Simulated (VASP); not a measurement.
# Ga (I4/mmm) in VASP: further runs

Aim: see how the results for Ga move with the level of theory and the settings. Levels: PBEsol-based global hybrid with 25 % exact exchange, HSE06, PBE0. Tasks: single point.

Everything below comes from runs of VASP 6.6.1. Logs are shortened: lines on timing, memory, paths and dates and some standing lists are left out, and cuts for length are marked.

**1. The cell of the first run**

It takes space group I4/mmm (No. 139, tetragonal). Conventional cell: a = 2.769 Å, b = 2.769 Å, c = 4.622 Å, α = 90.00°, β = 90.00°, γ = 90.00°. Ga (site symmetry 4/mmm) has 12 Ga at 2.77 to 3.03 Å within 3.6 Å.

**2. Single point, PBEsol-based global hybrid with 25 % exact exchange**

The input, POSCAR:

```
Ga
1.0
   -1.3843987196      1.3843987196      2.3112238365
    1.3843987196     -1.3843987196      2.3112238365
    1.3843987196      1.3843987196     -2.3112238365
Ga
1
Direct
    0.0000000000      0.0000000000      0.0000000000
```

The input, INCAR.step1:

```
SYSTEM = Ga
ALGO = Normal ; EDIFF = 1E-5
ENCUT = 520 ; GGA = PE
ISIF = 2 ; ISMEAR = -1
LASPH = .TRUE. ; LCHARG = .FALSE.
LREAL = .FALSE. ; LWAVE = .TRUE.
NBANDS = 12 ; NELM = 80
PREC = Accurate ; SIGMA = 0.05
```

The input, INCAR.step2:

```
SYSTEM = Ga
AEXX = 0.25 ; ALGO = Normal
EDIFF = 1E-7 ; ENCUT = 520
GGA = PS ; ISIF = 2
ISMEAR = -1 ; ISTART = 1
LASPH = .TRUE. ; LCHARG = .FALSE.
LHFCALC = .TRUE. ; LREAL = .FALSE.
LWAVE = .FALSE. ; NBANDS = 12
NELM = 80 ; PREC = Accurate
PRECFOCK = Normal ; SIGMA = 0.05
```

The input, KPOINTS:

```
k-points
0
G
  7 7 7
  0 0 0
```

Potentials or basis: VASP PAW PBE potentials, release 64 (Ga_d).

Launch:

```console
cat potpaw_PBE.64/Ga_d/POTCAR > POTCAR
cp INCAR.step1 INCAR
mpirun -np 1 vasp_std > vasp.out
cp INCAR.step2 INCAR
mpirun -np 1 vasp_std > vasp.out
```

OUTCAR:

```text
SYSTEM = Ga
   AEXX = 0.25
   EDIFF = 1E-7
   ENCUT = 520
   GGA = PS
   ISIF = 2
   ISMEAR = -1
   ISTART = 1
   LASPH = .TRUE.
   LHFCALC = .TRUE.
   LREAL = .FALSE.
   NELM = 80
   PREC = Accurate
   PRECFOCK = Normal

 ion  position               nearest neighbor table
   1  0.000  0.000  0.000-

  LATTYP: Found a body centered tetragonal cell.
 ALAT       =     2.7687974392
 C/A-ratio  =     1.6694784557

  Lattice vectors:

 A1 = (  -1.3843987196,   1.3843987196,   2.3112238365)
 A2 = (   1.3843987196,  -1.3843987196,   2.3112238365)
 A3 = (   1.3843987196,   1.3843987196,  -2.3112238365)

Analysis of symmetry for initial positions (statically):
=====================================================================
 Subroutine PRICEL returns:
 Original cell was already a primitive cell.

 Routine SETGRP: Setting up the symmetry group for a
 body centered tetragonal supercell.

 Subroutine GETGRP returns: Found 16 space group operations
 (whereof 16 operations were pure point group operations)
 out of a pool of 16 trial point group operations.

The static configuration has the point symmetry D_4h.

Analysis of symmetry for dynamics (positions and initial velocities):
=====================================================================
 Subroutine PRICEL returns:
 Original cell was already a primitive cell.

 Routine SETGRP: Setting up the symmetry group for a
 body centered tetragonal supercell.

 Subroutine GETGRP returns: Found 16 space group operations
 (whereof 16 operations were pure point group operations)
 out of a pool of 16 trial point group operations.

The dynamic configuration has the point symmetry D_4h.

 Subroutine INISYM returns: Found 16 space group operations
 (whereof 16 operations are pure point group operations),
 and found     1 'primitive' translations

----------------------------------------------------------------------------------------

                                     Primitive cell

  volume of cell :      17.7184

  direct lattice vectors                    reciprocal lattice vectors
    -1.384398720  1.384398720  2.311223836     0.000000000  0.361167627  0.216335602
     1.384398720 -1.384398720  2.311223836     0.361167627  0.000000000  0.216335602
     1.384398720  1.384398720 -2.311223836     0.361167627  0.361167627  0.000000000

  length of vectors
     3.029005654  3.029005654  3.029005654     0.421002550  0.421002550  0.510768156

  position of ions in fractional coordinates (direct lattice)
     0.000000000  0.000000000  0.000000000

  ion indices of the primitive-cell ions
   primitive index   ion index
                 1           1

----------------------------------------------------------------------------------------

 KPOINTS: k-points

Automatic generation of k-mesh.
 Grid dimensions read from file:
 generate k-points for:    7    7    7

 Generating k-lattice:

  Cartesian coordinates                     Fractional coordinates (reciprocal lattice)
     0.000000000  0.051595375  0.030905086     0.142857143  0.000000000  0.000000000
     0.051595375  0.000000000  0.030905086     0.000000000  0.142857143  0.000000000
     0.051595375  0.051595375  0.000000000     0.000000000  0.000000000  0.142857143

  Length of vectors
     0.060143221  0.060143221  0.072966879

  Shift w.r.t. Gamma in fractional coordinates (k-lattice)
     0.000000000  0.000000000  0.000000000

 Subroutine IBZKPT returns following result:
 ===========================================

 Found     40 irreducible k-points:

 Following reciprocal coordinates:
            Coordinates               Weight
  0.000000  0.000000  0.000000      1.000000
  0.142857 -0.000000  0.000000      8.000000
  0.285714  0.000000  0.000000      8.000000
  0.428571  0.000000 -0.000000      8.000000
  0.142857  0.142857  0.000000      8.000000
  0.285714  0.142857 -0.000000     16.000000
[... 16 lines left out ...]
 -0.142857  0.285714  0.142857      8.000000
 -0.428571  0.428571  0.142857      8.000000
 [... further k-points ...]
   k-points           NKPTS =     40   k-points in BZ     NKDIM =    343   number of bands    NBANDS=     12
   number of dos      NEDOS =    301   number of ions     NIONS =      1
   total plane-waves  NPLWV =  13824
   dimension x,y,z NGX =    24 NGY =   24 NGZ =   24
   dimension x,y,z NGXF=    48 NGYF=   48 NGZF=   48
   ions per type =               1
   NGX,Y,Z   is equivalent  to a cutoff of  13.17, 13.17, 13.17 a.u.
   NGXF,Y,Z  is equivalent  to a cutoff of  26.34, 26.34, 26.34 a.u.
 SYSTEM =  Ga
   PREC   = accura    normal or accurate (medium, high low for compatibility)
   ISTART =      1    job   : 0-new  1-cont  2-samecut
   ICHARG =      0    charge: 1-file 2-atom 10-const
   ISPIN  =      1    spin polarized calculation?
   LNONCOLLINEAR =      F non collinear calculations
   LSORBIT =      F    spin-orbit coupling
   LASPH  =      T    aspherical Exc in radial PAW
   ENCUT  =  520.0 eV  38.22 Ry    6.18 a.u.   5.63  5.63  5.63*2*pi/ulx,y,z
   NELM   =     80;   NELMIN=  2; NELMDL=  0     # of ELM steps
   EDIFF  = 0.1E-06   stopping-criterion for ELM
   LREAL  =      F    real-space projection
   EDIFFG = 0.1E-05   stopping-criterion for IOM
   NSW    =      0    number of steps for IOM
   IBRION =     -1    ionic relax: 0-MD 1-quasi-New 2-CG
   NFREE  =      0    steps in history (QN), initial steepest desc. (CG)
   ISIF   =      2    stress and relaxation
   ISYM   =      3    0-nonsym 1-usesym 2-fastsym
   POTIM  = 0.5000    time-step for ionic-motion
   TEBEG  =    0.0;   TEEND  =   0.0 temperature during run
   PSTRESS=    0.0 pullay stress
   NELECT =      13.0000    total number of electrons
   NUPDOWN=      -1.0000    fix difference up-down
   EMIN   =  10.00;   EMAX   =-10.00  energy-range for DOS
   EFERMI =   0.00;   METHOD = LEGACY
   ISMEAR =    -1;   SIGMA  =   0.05  broadening in eV -4-tet -1-fermi 0-gaus
   EFERMI_NEDOS =   21; number of points for ismear=-14 and -15
   IALGO  =     38    algorithm
   IMIX   =      1    mixing-type and parameters
     AMIX     =   0.40;   BMIX     =  1.00
     AMIX_MAG =   1.60;   BMIX_MAG =  1.00
  volume/ion in A,a.u.               =      17.72       119.57
  Fermi-wavevector in a.u.,A,eV,Ry     =   1.476549  2.790273 29.663375  2.180197
  Thomas-Fermi vector in A             =   2.591062
   LORBIT       =      0    0 simple, 1 ext, 2 COOP (PROOUT), +10 PAW based schemes
   GGA     = PS    functional components
   LHFCALC =     T    Hartree Fock is set to
   PRECFOCK=normal    Normal, Fast or Accurate (Low or Medium for compatibility)
   ENCUT4O =  -1.0   cutoff for four orbital integrals eV
   NKREDX  =     1    reduce k-point grid by
   NKREDY  =     1    reduce k-point grid by
   NKREDZ  =     1    reduce k-point grid by
   AEXX    =    0.2500 exact exchange contribution
   HFSCREEN=    0.0000 screening length (either q_TF or 0.3 A-1)
   HFSCREENC=   0.0000 screening length for correlation (either q_TF or 0.3 A-1)
   ENCUTFOCK=  -1.0 apply spherical cutoff to Coloumb kernel
   IVDW    =     0    specifies the selected vdW correction
   LEPSILON=     F    determine dielectric tensor
   LRPA    =     F    only Hartree local field effects (RPA)
 non-spin polarized calculation
  energy-cutoff  :      520.00
  volume of cell :       17.72
 maximum number of plane-waves:       486
  NGX = 18; NGY = 18; NGZ = 18

 number of electron      12.9999997 magnetization

 Free energy of the ion-electron system (eV)
  ---------------------------------------------------
  ext. energy  EPLUGINS =         0.00000000
  ---------------------------------------------------
  free energy    TOTEN  =        -3.86012167 eV

  energy without entropy =       -3.85891700  energy(sigma->0) =       -3.85951933

 E-fermi :   6.1162     XC(G=0):  -8.9999

 val. band max:        5.5766629433   @ k =  -0.2857  -0.4286   0.1429
 cond. band min:       6.1921437296   @ k =  -0.2857   0.4286   0.2857
 fundamental gap:      0.6154807863
 Fermi energy:         6.1162145559

 k-point     1 :       0.0000    0.0000    0.0000
  band No.  band energies     occupation
      1     -12.3605      2.00000
      2     -12.2076      2.00000
      3     -12.1713      2.00000
      4     -12.1713      2.00000
      5     -12.0003      2.00000
      6      -7.4648      2.00000
      7      20.3109      0.00000
      8      20.5649      0.00000
      9      20.5649      0.00000
     10      23.7249      0.00000
     11      23.8889      0.00000
     12      24.6370      0.00000

 k-point     2 :       0.1429   -0.0000    0.0000
  band No.  band energies     occupation
      1     -12.3305      2.00000
      2     -12.2081      2.00000
      3     -12.1669      2.00000
      4     -12.1512      2.00000
      5     -12.0174      2.00000
      6      -6.8430      2.00000
      7      15.5724      0.00000
      8      18.6423      0.00000
      9      20.1366      0.00000
     10      21.8774      0.00000
     11      23.1271      0.00000
     12      26.0564      0.00000

 k-point     3 :       0.2857    0.0000    0.0000
  band No.  band energies     occupation
      1     -12.3083      2.00000
      2     -12.2637      2.00000
      3     -12.1289      2.00000
      4     -12.0684      2.00000
      5     -12.0330      2.00000
      6      -4.9444      2.00000
      7       9.2070      0.00000
      8      16.5163      0.00000
      9      19.8185      0.00000
     10      20.1238      0.00000
     11      22.8340      0.00000
     12      26.8794      0.00000
[... 286 lines left out ...]
 k-point    23 :      -0.1429    0.2857    0.1429
  band No.  band energies     occupation
      1     -12.3002      2.00000
      2     -12.2789      2.00000
      3     -12.1191      2.00000
      4     -12.0560      2.00000
      5     -12.0093      2.00000
      6      -3.0973      2.00000
      7       6.8058      0.00000
      8      11.4456      0.00000
      9      20.7320      0.00000
     10      23.2062      0.00000
     11      25.1051      0.00000
     12      25.5917      0.00000

 k-point    24 :      -0.4286    0.4286    0.1429
  band No.  band energies     occupation
      1     -12.3290      2.00000
      2     -12.2872      2.00000
      3     -12.0718      2.00000
      4     -12.0243      2.00000
      5     -11.9746      2.00000
      6       1.8794      2.00000
      7       6.7491      0.00001
      8       8.2056      0.00000
      9       9.6966      0.00000
     10      20.1004      0.00000
     11      20.6263      0.00000
     12      32.6039      0.00000

 [... further k-points ...]

------------------------ aborting loop because EDIFF is reached ----------------------------------------

  FORCE on cell =-STRESS in cart. coord.  units (eV):
  Direction    XX          YY          ZZ          XY          YZ          ZX
  --------------------------------------------------------------------------------------
  -------------------------------------------------------------------------------------
  Total        0.3041724      0.3041724     -0.6894168      0.0000000     -0.0000000     -0.0000000
  in kB       27.5046466     27.5046466    -62.3401784      0.0000000     -0.0000000     -0.0000000
  external PRESSURE =      -2.4436284 kB  Pullay stress =       0.0000000 kB

 VOLUME and BASIS-vectors are now :
 -----------------------------------------------------------------------------
  energy-cutoff  :      520.00
  volume of cell :       17.72
      direct lattice vectors                 reciprocal lattice vectors
    -1.384398720  1.384398720  2.311223836     0.000000000  0.361167627  0.216335602
     1.384398720 -1.384398720  2.311223836     0.361167627  0.000000000  0.216335602
     1.384398720  1.384398720 -2.311223836     0.361167627  0.361167627  0.000000000

 POSITION                                       TOTAL-FORCE (eV/Angst)
 -----------------------------------------------------------------------------------
      0.00000      0.00000      0.00000         0.000000     -0.000000      0.000000
 -----------------------------------------------------------------------------------
    total drift:                                0.000000     -0.000000      0.000000

  FREE ENERGIE OF THE ION-ELECTRON SYSTEM (eV)
  ---------------------------------------------------
  free  energy   TOTEN  =        -3.8601216730 eV

  energy  without entropy=       -3.8589169954  energy(sigma->0) =       -3.85951933
```

Wall time 55 min (1 thread of Intel Xeon Platinum 8275CL at 3.00GHz (Skylake/Cascade Lake), shared host); peak memory 0.16 GiB.

What came out:

```yaml
Free_energy: -3.8601 eV
Pressure: -0.2 GPa
Band_gap_on_the_k_mesh: zero (an odd number of electrons rules out a gap without spin polarisation)
```

Levels at points of the mesh, in eV from the Fermi level:
```csv
k point,band 4,band 5,band 6,band 7,band 8,band 9
"(0.00, 0.00, 0.00)",-18.29,-18.12,-13.58,14.19,14.45,14.45
```

Caveat: the k points lie up to 0.38 Å⁻¹ apart, too coarse for converged energies and pressures of a metal; the PAW data sets were made with another functional, which shifts forces and pressure a little.

[end of part 1 of 2]

The gap in the log of VASP goes by the Fermi energy; the results here count the filled bands.